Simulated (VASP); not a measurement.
Write the native input for VASP 6.6.1 that does the following.

```
Task                   : relaxation of cell and atoms
Functional             : r2SCAN
Potentials or basis    : VASP PAW PBE potentials, release 64 (Ir)
Cutoff                 : 600 eV
k mesh                 : 9 × 9 × 8
Occupations            : gaussian, width 0.1 eV
Spin                   : no spin polarisation
Dipole correction      : no
Further INCAR settings : ALGO = Normal; EDIFF = 1e-06; IBRION = 2; EDIFFG = -0.04; NSW = 90; ISIF = 3
```

The system is Ir.

```
Ir
1.0
     2.61950    0.00000    0.00000
    -1.30975    2.26855    0.00000
     0.00000    0.00000    2.44760
Ir
1
Direct
  0.00000 0.00000 0.00000
```

This isn't the form of Ir at room conditions, which is fcc.

One way to write it, as run:

POSCAR

```
Ir
1.0
    2.6194997309      0.0000000000      0.0000000000
   -1.3097498655      2.2685533122      0.0000000000
    0.0000000000      0.0000000000      2.4475950611
Ir
1
Direct
    0.0000000000      0.0000000000      0.0000000000
```

INCAR.step1

```
PREC = Accurate ; ENCUT = 600
ISMEAR = 0 ; SIGMA = 0.1
LREAL = False ; LASPH = True
NELM = 60 ; GGA = PE
ALGO = Normal ; EDIFF = 1E-4
LWAVE = True ; LCHARG = False
```

INCAR.step2

```
PREC = Accurate ; ENCUT = 600
EDIFF = 1E-6 ; ISMEAR = 0
SIGMA = 0.1 ; LREAL = False
LASPH = True ; NELM = 60
ALGO = Normal ; ISIF = 3
LWAVE = False ; LCHARG = False
METAGGA = R2SCAN ; LMIXTAU = True
IBRION = 2 ; NSW = 90
EDIFFG = -0.04 ; ISTART = 1
```

KPOINTS

```
regular mesh
0
Gamma
  9 9 8
```

Potentials or basis: VASP PAW PBE potentials, release 64 (Ir).

Command:

```sh
$ cat potpaw_PBE.64/Ir/POTCAR > POTCAR
$ cp INCAR.step1 INCAR
$ mpirun -np 1 vasp_std > vasp.out
$ cp INCAR.step2 INCAR
$ mpirun -np 1 vasp_std > vasp.out
```

It gave:

- Relaxed volume: 15.62 Å³/atom
- Relaxed cell: a = 2.640 Å, b = 2.640 Å, c = 2.589 Å, α = 90.00°, β = 90.00°, γ = 120.00°
- Space group after relaxing (to 0.1 Å): P6/mmm (No. 191)
- Pressure after relaxing: 0.2 GPa
- Band gap on the k mesh: zero (an odd number of electrons rules out a gap without spin polarisation)

Caveat: the PAW data sets were made with another functional, which shifts forces and pressure a little; spin-orbit coupling is left out, which moves the levels of the heavy elements.

Wall time 2.3 min on 1 thread of AMD EPYC 7R13, on a shared host, peak memory 0.16 GiB.
